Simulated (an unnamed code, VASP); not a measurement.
Two plane-wave programs on N

```
N
1.0
     3.57926    0.00000    0.00000
    -1.78963    3.09973    0.00000
     0.00000    0.00000    7.64099
N
4
Cartesian
  0.0000 2.0665 2.4572
  0.0000 2.0665 1.3633
  1.7896 1.0332 6.2777
  1.7896 1.0332 5.1838
```

Alike in both runs: task single point; functional HSE06; k mesh 6 × 6 × 2; no spin polarisation.

```csv
,VASP,unnamed code
version,VASP 6.6.1,unnamed code
potentials or method,"VASP PAW PBE potentials, release 64 (N)","plane waves, PAW"
plane-wave cutoff (eV),520,420
occupations,"gaussian, width 0.01 eV",fixed
valence electrons in the cell,20,20
```

```csv
,VASP,unnamed code,unnamed code less VASP
gap on the k mesh at the Fermi level (eV),9.31,9.37,+0.067
pressure (GPa),2.5,-0.3,-2.86
"traceless stress, the component that is largest in VASP (GPa)",3.83,-2.41,-6.246
rms of the force components (eV/Å),0.865,0.465,-0.4007
```

Atom by atom the forces differ by 1.330 eV/Å (rms over components). The unnamed code's warnings: stress exchange threshold loose, stress scf threshold loose.

Noted on VASP's run: the standard files for N, O and F lose accuracy on very short bonds.

Cost of the runs:

|  | VASP | unnamed code |
| --- | --- | --- |
| wall time | not given | 16 s |
| run on | 1 core | 4 threads |
| processor | Intel Xeon Platinum 8124M (Skylake/Cascade Lake) | Arm Neoverse N1 |
| launch command | `mpirun -np 1 vasp_std > vasp.out` | `dft run input.yaml --threads 4 --pin off --max-ram 4608MiB --backend cpu --events-out ev --progress --plain --runs-dir out` |

Each run was timed once on a shared host, so it is rough. A time includes anything else that the run computed. The unnamed code was a development build. These times show the scale of the cost.
